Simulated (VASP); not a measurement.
Wanted: the native input for a VASP 6.6.1 run.

```
Task                   : electric field gradients
Functional             : PBE
Potentials or basis    : VASP PAW PBE potentials, release 64 (Zr_sv, O)
Cutoff                 : 520 eV
k mesh                 : 5 × 5 × 3
Occupations            : fermi-dirac, width 0.02 eV
Spin                   : no spin polarisation
Dipole correction      : no
Further INCAR settings : LREAL = Auto; ALGO = Normal; EDIFF = 1e-08; NBANDS = 114
```

The structure of ZrO2 lies in POSCAR:

```
ZrO2
1.0
    5.2188420200      0.0000000000      0.0000000000
    0.0000000000      5.3103810100      0.0000000000
    0.0000000000      0.0000000000     10.2163507700
Zr O
8 16
Direct
    0.5409379700      0.8411811300      0.1381535600
    0.9590620300      0.3411811300      0.1381535600
    0.4590620300      0.3411811300      0.3618464400
    0.0409379700      0.8411811300      0.3618464400
    0.9590620300      0.1588188700      0.6381535600
    0.5409379700      0.6588188700      0.6381535600
    0.4590620300      0.1588188700      0.8618464400
    0.0409379700      0.6588188700      0.8618464400
    0.8346344000      0.6698689500      0.0338039700
    0.6653656000      0.1698689500      0.0338039700
    0.2489143100      0.0871138700      0.2245742700
    0.2510856900      0.5871138700      0.2245742700
    0.7489143100      0.0871138700      0.2754257300
    0.7510856900      0.5871138700      0.2754257300
    0.1653656000      0.1698689500      0.4661960300
    0.3346344000      0.6698689500      0.4661960300
    0.6653656000      0.3301310500      0.5338039700
    0.8346344000      0.8301310500      0.5338039700
    0.2489143100      0.4128861300      0.7245742700
    0.2510856900      0.9128861300      0.7245742700
    0.7489143100      0.4128861300      0.7754257300
    0.7510856900      0.9128861300      0.7754257300
    0.1653656000      0.3301310500      0.9661960300
    0.3346344000      0.8301310500      0.9661960300
```

These files were run (other wordings do the same):

INCAR

```
ALGO = Normal
EDIFF = 1E-8
ENCUT = 520
GGA = PE
ISIF = 2
ISMEAR = -1
LASPH = True
LCHARG = False
LEFG = True
LREAL = Auto
LWAVE = False
NBANDS = 114
NELM = 100
PREC = Accurate
SIGMA = 0.02
```

KPOINTS

```
k-points
0
Gamma
  5 5 3
```

Potentials or basis: VASP PAW PBE potentials, release 64 (Zr_sv, O).

Run with:

```bash
$ cat potpaw_PBE.64/Zr_sv/POTCAR potpaw_PBE.64/O/POTCAR > POTCAR
$ mpirun -np 1 vasp_std > vasp.out
```

Results of the run:

- Pressure: 3.8 GPa
- Largest force: 0.074 eV/Å
- Band gap on the k mesh: 3.63 eV, direct

Caveat: without QUAD_EFG the Cq values of the log hold for a quadrupole moment of 1 mb, not for the nuclei.

Wall time 20 min on 1 thread of Intel(R) Xeon(R) Platinum 8259CL CPU @ 2.50GHz (Skylake/Cascade Lake), on a shared host, peak memory 0.56 GiB.
